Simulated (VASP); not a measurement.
# SiSe3 (P6/mmm) in VASP: a series of runs

The runs below take SiSe3 through single point, relaxation of cell and atoms, with PBE.

Everything below comes from runs of VASP 6.6.1. Logs are shortened: lines on timing, memory, paths and dates and some standing lists are left out, and cuts for length are marked.

### Step 1. The cell of the first run

The structure is hexagonal, space group P6/mmm (No. 191). Conventional cell: a = 9.518 Å, b = 9.518 Å, c = 4.885 Å, α = 90.00°, β = 90.00°, γ = 120.00°. Si (site symmetry mmm) has 6 Se at 2.38 to 2.44 Å within 3.1 Å. Se (site symmetry mmm) has 2 Si at 2.44 Å within 3.2 Å. Se (site symmetry mm2) has 2 Si at 2.38 Å and 2 Se at 2.38 Å within 3.1 Å.

The cell was generated, and may not be a known phase.

### Step 2. Single point, PBE

Input file INCAR:

```
SYSTEM = SiSe3
  PREC = Accurate
  ENCUT = 520
  EDIFF = 1E-7
  ISMEAR = 0
  SIGMA = 0.1
  LREAL = .FALSE.
  LASPH = .TRUE.
  NELM = 60
  ALGO = Normal
  ISIF = 2
  LWAVE = .FALSE.
  LCHARG = .FALSE.
  GGA = PE
  NBANDS = 45
```

Input file KPOINTS:

```
Automatic mesh
0
G
  3 3 4
  0 0 0
```

Input file POSCAR:

```
SiSe3
1.0
    9.5176156400      0.0000000000      0.0000000000
   -4.7588078200      8.2424969200      0.0000000000
    0.0000000000      0.0000000000      4.8846043600
Si Se
3 9
Direct
    0.5000000000      0.0000000000      0.0000000000
    0.5000000000      0.5000000000      0.0000000000
    0.0000000000      0.5000000000      0.0000000000
    0.5000000000      0.0000000000      0.5000000000
    0.5000000000      0.7500000000      0.0000000000
    0.5000000000      0.2500000000      0.0000000000
    0.2500000000      0.7500000000      0.0000000000
    0.7500000000      0.2500000000      0.0000000000
    0.5000000000      0.5000000000      0.5000000000
    0.2500000000      0.5000000000      0.0000000000
    0.7500000000      0.5000000000      0.0000000000
    0.0000000000      0.5000000000      0.5000000000
```

Potentials or basis: VASP PAW PBE potentials, release 64 (Si, Se).

Started as:

```sh
$ cat potpaw_PBE.64/Si/POTCAR potpaw_PBE.64/Se/POTCAR > POTCAR
$ mpirun -np 1 vasp_std > vasp.out
```

OUTCAR:

```text
SYSTEM = SiSe3
   PREC = Accurate
   ENCUT = 520
   EDIFF = 1E-7
   ISMEAR = 0
   LREAL = .FALSE.
   LASPH = .TRUE.
   NELM = 60
   ISIF = 2
   GGA = PE

 ion  position               nearest neighbor table
   1  0.500  0.000  0.000-   5 2.38   6 2.38   7 2.38   8 2.38   4 2.44   4 2.44
   2  0.500  0.500  0.000-   5 2.38   6 2.38  10 2.38  11 2.38   9 2.44   9 2.44
   3  0.000  0.500  0.000-   7 2.38   8 2.38  10 2.38  11 2.38  12 2.44  12 2.44
   4  0.500  0.000  0.500-   1 2.44   1 2.44
   5  0.500  0.750  0.000-   1 2.38   2 2.38  10 2.38   7 2.38
   6  0.500  0.250  0.000-   1 2.38   2 2.38  11 2.38   8 2.38
   7  0.250  0.750  0.000-   1 2.38   3 2.38  10 2.38   5 2.38
   8  0.750  0.250  0.000-   1 2.38   3 2.38  11 2.38   6 2.38
   9  0.500  0.500  0.500-   2 2.44   2 2.44
  10  0.250  0.500  0.000-   5 2.38   7 2.38   2 2.38   3 2.38
  11  0.750  0.500  0.000-   6 2.38   8 2.38   2 2.38   3 2.38
  12  0.000  0.500  0.500-   3 2.44   3 2.44

  LATTYP: Found a hexagonal cell.
 ALAT       =     9.5176156400
 C/A-ratio  =     0.5132172326

  Lattice vectors:

 A1 = (   9.5176156400,   0.0000000000,   0.0000000000)
 A2 = (  -4.7588078200,   8.2424969200,   0.0000000000)
 A3 = (   0.0000000000,   0.0000000000,   4.8846043600)

Analysis of symmetry for initial positions (statically):
=====================================================================
 Subroutine PRICEL returns:
 Original cell was already a primitive cell.

 Routine SETGRP: Setting up the symmetry group for a
 hexagonal supercell.

 Subroutine GETGRP returns: Found 24 space group operations
 (whereof 24 operations were pure point group operations)
 out of a pool of 24 trial point group operations.

The static configuration has the point symmetry D_6h.

Analysis of symmetry for dynamics (positions and initial velocities):
=====================================================================
 Subroutine PRICEL returns:
 Original cell was already a primitive cell.

 Routine SETGRP: Setting up the symmetry group for a
 hexagonal supercell.

 Subroutine GETGRP returns: Found 24 space group operations
 (whereof 24 operations were pure point group operations)
 out of a pool of 24 trial point group operations.

The dynamic configuration has the point symmetry D_6h.

[... 110 lines left out ...]
   POTIM  = 0.5000    time-step for ionic-motion
   TEBEG  =    0.0;   TEEND  =   0.0 temperature during run
   PSTRESS=    0.0 pullay stress
   NELECT =      66.0000    total number of electrons
   NUPDOWN=      -1.0000    fix difference up-down
   EMIN   =  10.00;   EMAX   =-10.00  energy-range for DOS
   EFERMI =   0.00;   METHOD = LEGACY
   ISMEAR =     0;   SIGMA  =   0.10  broadening in eV -4-tet -1-fermi 0-gaus
   EFERMI_NEDOS =   21; number of points for ismear=-14 and -15
   IALGO  =     38    algorithm
   IMIX   =      4    mixing-type and parameters
     AMIX     =   0.40;   BMIX     =  1.00
     AMIX_MAG =   1.60;   BMIX_MAG =  1.00
  volume/ion in A,a.u.               =      31.93       215.49
  Fermi-wavevector in a.u.,A,eV,Ry     =   0.910858  1.721272 11.288242  0.829662
  Thomas-Fermi vector in A             =   2.035069
   LORBIT       =      0    0 simple, 1 ext, 2 COOP (PROOUT), +10 PAW based schemes
   GGA     = PE    functional components
   LHFCALC =     F    Hartree Fock is set to
   AEXX    =    0.0000 exact exchange contribution
   IVDW    =     0    specifies the selected vdW correction
   LEPSILON=     F    determine dielectric tensor
   LRPA    =     F    only Hartree local field effects (RPA)
 non-spin polarized calculation
 Gauss-broadening in eV      SIGMA  =   0.10
  energy-cutoff  :      520.00
  volume of cell :      383.19
 maximum number of plane-waves:     10398
 NGX is ok and might be reduce to    72

 number of electron      66.0000015 magnetization

 Free energy of the ion-electron system (eV)
  ---------------------------------------------------
  ext. energy  EPLUGINS =         0.00000000
  ---------------------------------------------------
  free energy    TOTEN  =       -38.29612400 eV

  energy without entropy =      -38.25441255  energy(sigma->0) =      -38.27526828

 E-fermi :   1.6979     XC(G=0):  -7.2718

 val. band max:        1.6811697190   @ k =   0.3333   0.3333   0.2500
 cond. band min:       1.7840353340   @ k =   0.3333   0.3333   0.5000
 fundamental gap:      0.1028656149
 Fermi energy:         1.6979043721

 k-point     1 :       0.0000    0.0000    0.0000
  band No.  band energies     occupation
      1     -15.8219      2.00000
      2     -15.4469      2.00000
      3     -12.5437      2.00000
      4     -12.5437      2.00000
      5     -11.5936      2.00000
      6     -11.5936      2.00000
[... 421 lines left out ...]
     44       5.8785      0.00000
     45       6.0642      0.00000

------------------------ aborting loop because EDIFF is reached ----------------------------------------

  FORCE on cell =-STRESS in cart. coord.  units (eV):
  Direction    XX          YY          ZZ          XY          YZ          ZX
  --------------------------------------------------------------------------------------
  -------------------------------------------------------------------------------------
  Total       36.9073489     36.9073489      3.9275929      0.0000000      0.0000000      0.0000000
  in kB      154.3146239    154.3146236     16.4217979      0.0000000      0.0000000      0.0000000
  external PRESSURE =     108.3503485 kB  Pullay stress =       0.0000000 kB

 VOLUME and BASIS-vectors are now :
 -----------------------------------------------------------------------------
  energy-cutoff  :      520.00
  volume of cell :      383.19
      direct lattice vectors                 reciprocal lattice vectors
     9.517615640  0.000000000  0.000000000     0.105068332  0.060661230  0.000000000
    -4.758807820  8.242496920  0.000000000     0.000000000  0.121322460  0.000000000
     0.000000000  0.000000000  4.884604360     0.000000000  0.000000000  0.204724872

 POSITION                                       TOTAL-FORCE (eV/Angst)
 -----------------------------------------------------------------------------------
      4.75881      0.00000      0.00000         0.000000      0.000000      0.000000
      2.37940      4.12125      0.00000         0.000000      0.000000      0.000000
     -2.37940      4.12125      0.00000         0.000000      0.000000      0.000000
      4.75881      0.00000      2.44230         0.000000      0.000000      0.000000
      1.18970      6.18187      0.00000         3.369178      1.945196     -0.000000
      3.56911      2.06062      0.00000        -3.369178     -1.945196      0.000000
     -1.18970      6.18187      0.00000        -3.369178      1.945196     -0.000000
      5.94851      2.06062      0.00000         3.369178     -1.945196      0.000000
      2.37940      4.12125      2.44230         0.000000      0.000000      0.000000
      0.00000      4.12125      0.00000        -0.000000     -3.890391      0.000000
      4.75881      4.12125      0.00000         0.000000      3.890391     -0.000000
     -2.37940      4.12125      2.44230         0.000000      0.000000      0.000000
 -----------------------------------------------------------------------------------
    total drift:                               -0.000000      0.000000      0.000000

  FREE ENERGIE OF THE ION-ELECTRON SYSTEM (eV)
  ---------------------------------------------------
  free  energy   TOTEN  =       -38.2961240002 eV

  energy  without entropy=      -38.2544125519  energy(sigma->0) =      -38.27526828
```

OSZICAR:

```text
N       E                     dE             d eps       ncg     rms          rms(c)
DAV:   1     0.419400709027E+03    0.41940E+03   -0.25611E+04   810   0.120E+03
DAV:   2     0.598546345748E+01   -0.41342E+03   -0.39545E+03  1095   0.207E+02
DAV:   3    -0.381644835252E+02   -0.44150E+02   -0.43326E+02   967   0.739E+01
DAV:   4    -0.393707941520E+02   -0.12063E+01   -0.12015E+01   980   0.134E+01
DAV:   5    -0.394050904145E+02   -0.34296E-01   -0.34276E-01   997   0.220E+00    0.157E+01
DAV:   6    -0.384467435724E+02    0.95835E+00   -0.15244E+00   980   0.498E+00    0.968E+00
DAV:   7    -0.383149333106E+02    0.13181E+00   -0.93029E-01   936   0.305E+00    0.222E+00
DAV:   8    -0.382954148428E+02    0.19518E-01   -0.10193E-01   975   0.124E+00    0.436E-01
DAV:   9    -0.382929046414E+02    0.25102E-02   -0.24258E-02   920   0.648E-01    0.231E-01
DAV:  10    -0.382937936405E+02   -0.88900E-03   -0.34665E-03   930   0.250E-01    0.641E-02
DAV:  11    -0.382950972181E+02   -0.13036E-02   -0.23451E-03   926   0.159E-01    0.932E-02
DAV:  12    -0.382959678841E+02   -0.87067E-03   -0.11853E-03   869   0.131E-01    0.253E-02
DAV:  13    -0.382961228324E+02   -0.15495E-03   -0.20441E-04   850   0.671E-02    0.178E-02
DAV:  14    -0.382961332003E+02   -0.10368E-04   -0.46912E-05   850   0.322E-02    0.688E-03
DAV:  15    -0.382961248268E+02    0.83735E-05   -0.54175E-06   940   0.111E-02    0.350E-03
DAV:  16    -0.382961241034E+02    0.72344E-06   -0.17329E-06   932   0.447E-03    0.172E-03
DAV:  17    -0.382961239609E+02    0.14249E-06   -0.11413E-07   650   0.131E-03    0.804E-04
DAV:  18    -0.382961240002E+02   -0.39326E-07   -0.18201E-08   575   0.603E-04
   1 F= -.38296124E+02 E0= -.38275268E+02  d E =-.417114E-01
```

stdout:

```text
POSCAR found type information on POSCAR SiSe
 POSCAR found :  2 types and      12 ions
 scaLAPACK will be used
 LDA part: xc-table for (Slater+PW92), standard interpolation
 POSCAR, INCAR and KPOINTS ok, starting setup
 FFT: planning ... GRIDC
 FFT: planning ... GRID_SOFT
 FFT: planning ... GRID
 WAVECAR not read
 entering main loop
```

Run time: 4.3 min. Hardware: 1 thread of Intel Xeon Platinum 8488C (Sapphire Rapids), shared host; peak memory 0.48 GiB.

What came out:

- Free energy: -38.2961 eV
- Pressure: 10.8 GPa
- Largest force: 3.890 eV/Å
- Band gap on the k mesh: zero (bands 33 and 34 overlap by 1.16 eV)

Forces on the atoms (eV/Å):
```
Si   0.000  0.000  0.000
Si   0.000  0.000  0.000
Si   0.000  0.000  0.000
Se   0.000  0.000  0.000
Se   3.369  1.945  0.000
Se  -3.369 -1.945  0.000
Se  -3.369  1.945  0.000
Se   3.369 -1.945  0.000
Se   0.000  0.000  0.000
Se   0.000 -3.890  0.000
Se   0.000  3.890  0.000
Se   0.000  0.000  0.000
```

Stress tensor (GPa, compression positive):
```
15.43  0.00  0.00
 0.00 15.43  0.00
 0.00  0.00  1.64
```

Levels at points of the mesh, in eV from the Fermi level:
```csv
k point,band 33,band 34,band 35,band 36,band 37,band 38
"(0.00, 0.00, 0.00)",-0.53,-0.53,-0.04,0.81,0.81,1.57
"(0.00, 0.00, 0.50)",0.48,0.48,0.93,0.97,0.97,1.33
```

Caveat: the stress differs along the axes, from 2 to 15 GPa; forces of over 1 eV/Å act on the atoms, so gaps and moduli don't describe the material at rest.

### Step 3. Single point, PBE

This run uses another cell than the first one, of 38.86 Å³/atom.

Input file INCAR:

```
SYSTEM = SiSe3
PREC = Accurate ; ENCUT = 520
EDIFF = 1E-6 ; ISMEAR = 0
SIGMA = 0.1 ; LREAL = .False.
LASPH = .True. ; NELM = 60
ALGO = Normal ; ISIF = 2
LWAVE = .False. ; LCHARG = .False.
GGA = PE ; NBANDS = 45
```

Input file KPOINTS:

```
regular mesh
0
Gamma
  3 3 4
  0 0 0
```

Input file POSCAR:

```
SiSe3
1.0
   10.5345763570      0.0000000000      0.0000000000
   -5.2672881785      9.1232107433      0.0000000000
    0.0000000000      0.0000000000      4.8518905033
Si Se
3 9
Direct
    0.5000000000      0.0000000000      0.0000000000
    0.5000000000      0.5000000000      0.0000000000
    0.0000000000      0.5000000000      0.0000000000
    0.5000000000      0.0000000000      0.5000000000
    0.5014018889      0.7507009444      0.0000000000
    0.4985981111      0.2492990556      0.0000000000
    0.2492990556      0.7507009444      0.0000000000
    0.7507009444      0.2492990556      0.0000000000
    0.5000000000      0.5000000000      0.5000000000
    0.2492990556      0.4985981111      0.0000000000
    0.7507009444      0.5014018889      0.0000000000
    0.0000000000      0.5000000000      0.5000000000
```

Potentials or basis: VASP PAW PBE potentials, release 64 (Si, Se).

Started as:

```sh
$ cat potpaw_PBE.64/Si/POTCAR potpaw_PBE.64/Se/POTCAR > POTCAR
$ mpirun -np 1 vasp_std > vasp.out
```

Run time: 6.3 min. Hardware: 1 thread of Intel Xeon Platinum 8488C (Sapphire Rapids), shared host; peak memory 0.55 GiB.

Results (log left out):

```
Free energy            : -41.7837 eV
Pressure               : 0.1 GPa
Largest force          : 0.006 eV/Å
Band gap on the k mesh : zero (bands 33 and 34 overlap by 0.85 eV)
```

Forces on the atoms (eV/Å):
```
Si   0.000  0.000  0.000
Si   0.000  0.000  0.000
Si   0.000  0.000  0.000
Se   0.000  0.000  0.000
Se   0.005  0.003  0.000
Se  -0.005 -0.003  0.000
Se  -0.005  0.003  0.000
Se   0.005 -0.003  0.000
Se   0.000  0.000  0.000
Se   0.000 -0.006  0.000
Se   0.000  0.006  0.000
Se   0.000  0.000  0.000
```

Levels at points of the mesh, in eV from the Fermi level:
```tsv
k point	band 31	band 32	band 33	band 34	band 35	band 36	band 37	band 38
(0.00, 0.00, 0.00)	-0.45	-0.45	-0.43	-0.43	0.10	0.59	0.59	1.64
(0.00, 0.00, 0.50)	0.09	0.34	0.39	0.39	0.69	0.69	1.03	1.39
```

### Step 4. Relaxation of cell and atoms, PBE

Input file INCAR:

```
PREC = Accurate
ENCUT = 600
EDIFF = 1E-6
ISMEAR = 0
SIGMA = 0.1
LREAL = False
LASPH = True
NELM = 80
ALGO = Normal
ISIF = 3
LWAVE = False
LCHARG = False
GGA = PE
IBRION = 2
NSW = 90
EDIFFG = -0.04
```

Input file KPOINTS:

```
regular mesh
0
Gamma
  3 3 4
```

Input file POSCAR:

```
SiSe3
1.0
    9.5176156400      0.0000000000      0.0000000000
   -4.7588078200      8.2424969200      0.0000000000
    0.0000000000      0.0000000000      4.8846043600
Si Se
3 9
Direct
    0.5000000000      0.0000000000      0.0000000000
    0.5000000000      0.5000000000      0.0000000000
    0.0000000000      0.5000000000      0.0000000000
    0.5000000000      0.0000000000      0.5000000000
    0.5000000000      0.7500000000      0.0000000000
    0.5000000000      0.2500000000      0.0000000000
    0.2500000000      0.7500000000      0.0000000000
    0.7500000000      0.2500000000      0.0000000000
    0.5000000000      0.5000000000      0.5000000000
    0.2500000000      0.5000000000      0.0000000000
    0.7500000000      0.5000000000      0.0000000000
    0.0000000000      0.5000000000      0.5000000000
```

Started as:

```sh
$ cat potpaw_PBE.64/Si/POTCAR potpaw_PBE.64/Se/POTCAR > POTCAR
$ mpirun -np 1 vasp_std > vasp.out
```

Wall time 41 min (1 thread of Intel Xeon Platinum 8488C (Sapphire Rapids), shared host); peak memory 0.65 GiB.

The run converged. Its results:

```yaml
Free_energy: -41.7821 eV
Relaxed_volume: 38.96 Å³/atom
Relaxed_cell: a = 10.547 Å, b = 10.547 Å, c = 4.853 Å, α = 90.00°, β = 90.00°, γ = 120.00°
Space_group_after_relaxing_to_0.1_Å: P6/mmm (No. 191)
Energy_gained_by_relaxing: 290.4 meV/atom
Ionic_steps: 12
Pressure_after_relaxing: 0.0 GPa
Largest_force_after_relaxing: 0.006 eV/Å
Band_gap_on_the_k_mesh: zero (bands 33 and 34 overlap by 0.84 eV)
```

Forces on the atoms (eV/Å):
```
Si   0.000  0.000  0.000
Si   0.000  0.000  0.000
Si   0.000  0.000  0.000
Se   0.000  0.000  0.000
Se   0.005  0.003  0.000
Se  -0.005 -0.003  0.000
Se  -0.005  0.003  0.000
Se   0.005 -0.003  0.000
Se   0.000  0.000  0.000
Se   0.000 -0.006  0.000
Se   0.000  0.006  0.000
Se   0.000  0.000  0.000
```

The path:
```
step  energy change (eV)  largest force (eV/Å)  pressure (GPa)  volume (Å³)
   1              0.0000                3.8897           10.83       383.19
   2             -1.8362                1.0994           -3.79       513.30
   3             -3.3367                0.2686           -0.19       447.81
   4             -3.3383                0.2336           -0.06       446.47
   5             -3.3381                0.1985            0.06       445.15
   6             -3.3698                0.2292            0.19       445.24
   7             -3.3923                0.2630            0.46       445.30
   8             -3.4151                0.2526            0.38       448.63
   9             -3.4652                0.1684            0.17       458.71
  10             -3.4576                0.1492           -0.06       479.22
  11             -3.4811                0.0424            0.05       467.58
  12             -3.4852                0.0060            0.01       467.55
```

Final structure:
```yaml
crystal:
  lattice:
    - [10.54686, 0.00000, 0.00000]
    - [-5.27343, 9.13384, 0.00000]
    - [0.00000, 0.00000, 4.85342]
  atoms:
    - { symbol: Si, position: [0.50000, 0.00000, 0.00000] }
    - { symbol: Si, position: [0.50000, 0.50000, 0.00000] }
    - { symbol: Si, position: [0.00000, 0.50000, 0.00000] }
    - { symbol: Se, position: [0.50000, 0.00000, 0.50000] }
    - { symbol: Se, position: [0.50114, 0.75057, 0.00000] }
    - { symbol: Se, position: [0.49886, 0.24943, 0.00000] }
    - { symbol: Se, position: [0.24943, 0.75057, 0.00000] }
    - { symbol: Se, position: [0.75057, 0.24943, 0.00000] }
    - { symbol: Se, position: [0.50000, 0.50000, 0.50000] }
    - { symbol: Se, position: [0.24943, 0.49886, 0.00000] }
    - { symbol: Se, position: [0.75057, 0.50114, 0.00000] }
    - { symbol: Se, position: [0.00000, 0.50000, 0.50000] }
```

Levels at points of the mesh, in eV from the Fermi level:
| k point | band 30 | band 31 | band 32 | band 33 | band 34 | band 35 | band 36 | band 37 | band 38 | band 39 |
| --- | --- | --- | --- | --- | --- | --- | --- | --- | --- | --- |
| (0.00, 0.00, 0.00) | -0.84 | -0.46 | -0.46 | -0.42 | -0.42 | 0.10 | 0.60 | 0.60 | 1.64 | 1.64 |
| (0.00, 0.00, 0.50) | 0.09 | 0.09 | 0.34 | 0.40 | 0.40 | 0.69 | 0.69 | 1.03 | 1.39 | 1.52 |

Caveat: the volume moved by over 15 % at a fixed basis, so the end points are rough.

### Step 5. Overview

| task | cell | cutoff (eV) | gap on the mesh (eV) | pressure (GPa) | largest force (eV/Å) |
| --- | --- | --- | --- | --- | --- |
| single point | a = 9.518, b = 9.518, c = 4.885 Å, angles 90.0, 90.0, 120.0°, 12 atoms, atomic positions A | 520 | none | 10.8 | 3.89 |
| single point | a = 10.535, b = 10.535, c = 4.852 Å, angles 90.0, 90.0, 120.0°, 12 atoms, atomic positions B | 520 | none | 0.1 | 0.01 |
| relaxation of cell and atoms | relaxed from a = 9.518, b = 9.518, c = 4.885 Å, angles 90.0, 90.0, 120.0°, 12 atoms, atomic positions A | 600 | none | 0.0 | 0.01 |

Alike in all rows: level PBE; potentials or basis VASP PAW PBE potentials, release 64 (Si, Se); no spin polarisation; k mesh 3 × 3 × 4; smearing gaussian 0.1 eV.

Caveats: the stress differs along the axes, from 2 to 15 GPa (at least some runs); forces of over 1 eV/Å act on the atoms, so gaps and moduli don't describe the material at rest (at least some runs); the volume moved by over 15 % at a fixed basis, so the end points are rough (at least some runs).

Total energies depend on the potentials used, so only differences within one code and one set of settings carry meaning.

The gap in the log of VASP goes by the Fermi energy; the results here count the filled bands.